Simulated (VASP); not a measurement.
The system is I.

```xyz
4
Lattice="3.7947 -2.2141 0.0000 3.7947 2.2141 0.0000 0.0000 0.0000 9.7344" Properties=species:S:1:pos:R:3 pbc="T T T"
I     3.7947   -1.4474    8.5394
I     3.7947    0.7667    6.0622
I     3.7947    1.4474    1.1950
I     3.7947   -0.7667    3.6722
```

* Program: VASP 6.6.1
* Task: relaxation of shape and atoms at fixed volume
* Functional: PBEsol
* Potentials or basis: VASP PAW PBE potentials, release 64 (I)
* Cutoff: 600 eV
* k mesh: 8 × 8 × 4
* Occupations: gaussian, width 0.02 eV
* Spin: no spin polarisation

At the start: pressure -0.8 GPa; volume 40.89 Å³/atom.

Q: Where does the relaxation end?

A: Over 6 steps the energy falls by 2.2 meV/atom; space group Cmce (No. 64, to 0.1 Å) before and after.

The path:
```
step  energy change (eV)  largest force (eV/Å)  pressure (GPa)  volume (Å³)
   1              0.0000                0.1246           -0.80       163.58
   2             -0.0083                0.0225           -0.33       163.58
   3             -0.0085                0.0288           -0.24       163.58
   4             -0.0087                0.0174           -0.24       163.58
   5             -0.0088                0.0161           -0.21       163.58
   6             -0.0088                0.0072           -0.22       163.58
```

Final structure:
```
I
1.0
     3.84044   -2.20809    0.00000
     3.84044    2.20809    0.00000
     0.00000    0.00000    9.64473
I
4
Cartesian
  3.8404 -1.4499 8.4611
  3.8404 0.7582 6.0060
  3.8404 1.4499 1.1836
  3.8404 -0.7582 3.6388
```

Caveat: the PAW data sets were made with another functional, which shifts forces and pressure a little.

Time and hardware: the PBEsol cell relaxation behind this (4 atoms in its input) took 16 min (wall time) on one MPI rank of Intel Xeon 8259CL. Launch command: `mpirun -np 1 vasp_std > vasp.out`. The host was shared with other jobs, which can slow a run.
